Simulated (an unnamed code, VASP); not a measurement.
Two plane-wave programs on RuBrF

The input INCAR:

```
SYSTEM = RuBrF
PREC = Accurate
ENCUT = 520
EDIFF = 1E-6
ISMEAR = -1
SIGMA = 0.02
LREAL = .False.
LASPH = .True.
NELM = 60
ALGO = Normal
ISIF = 2
LWAVE = .False.
LCHARG = .True.
LDIPOL = .True.
IDIPOL = 3
DIPOL = 0.5 0.5 0.307
GGA = PE
LELF = .True.
LVHAR = .True.
LVACPOTAV = .True.
NBANDS = 21
```

Contents of KPOINTS:

```
regular mesh
0
Gamma
  12 12 1
  0 0 0
```

Contents of POSCAR:

```
RuBrF
1.0
    3.5455365902      0.0000000000      0.0000000000
   -1.7727682951      3.0705247572      0.0000000000
    0.0000000000      0.0000000000     29.3088474904
Ru F Br
1 1 1
Direct
    0.0000000000      0.0000000000      0.3100824684
    0.3333333333      0.6666666667      0.3436555290
    0.6666666667      0.3333333333      0.2674855345
```

Input for the unnamed code:

```yaml
crystal:
  lattice:
    - [3.5455365902, 0.0, 0.0]
    - [-1.7727682951, 3.0705247572, 0.0]
    - [0.0, 0.0, 29.3088474904]
  atoms:
    - { symbol: Ru, position: [0.0, 0.0, 0.3100824684] }
    - { symbol: F, position: [0.3333333333, 0.6666666667, 0.343655529] }
    - { symbol: Br, position: [0.6666666667, 0.3333333333, 0.2674855345] }
  periodic: [true, true, false]
kpoints:
  mp_grid: { grid: [12, 12, 1] }
  band_path:
    path:
      - [0, 0, 0]
      - [0.5, 0, 0]
      - [0.3333333333333, 0.3333333333333, 0]
      - [0, 0, 0]
    npoints: 10
hamiltonian:
  xc: pbe
scf:
  occupations: { method: fermi_dirac, width: 0.02 }
  n_extra_bands: 4
output:
  forces: true
  stress: true
  eigenvalues: true
```

Alike in both runs: task single point; functional PBE; k mesh 12 × 12 × 1; occupations fermi-dirac, width 0.02 eV; no spin polarisation.

```csv
,VASP,unnamed code
version,VASP 6.6.1,unnamed code
potentials or method,"VASP PAW PBE potentials, release 64 (Ru_pv, F, Br)","plane waves, PAW"
plane-wave cutoff (eV),520,420
valence electrons in the cell,28,30
```

|  | VASP | unnamed code | unnamed code less VASP |
| --- | --- | --- | --- |
| gap on the k mesh at the Fermi level (eV) | 1.13 | 1.14 | +0.004 |
| rms of the force components (eV/Å) | 0.193 | 0.202 | +0.0092 |

Atom by atom the forces differ by 0.012 eV/Å (rms over components). VASP's potentials hold 28 valence electrons a cell and the unnamed code's 30, so a difference there can come from the potentials and not from the codes.

Run times:

|  | unnamed code | VASP |
| --- | --- | --- |
| wall time | 3.4 s | not given |
| run on | 4 threads | 1 core |
| processor | Intel Xeon 6975P-C (Granite Rapids) | Intel Xeon 8259CL |
| launch command | `dft run input.yaml --threads 4 --pin off --max-ram 5529MiB --backend cpu --events-out ev --progress --plain --runs-dir out` | `mpirun -np 1 vasp_std > vasp.out` |

Each run was timed once on a host shared with other jobs, which can slow it. A run may also have computed things that aren't shown. The unnamed code was a development build. These times show the scale of the cost.
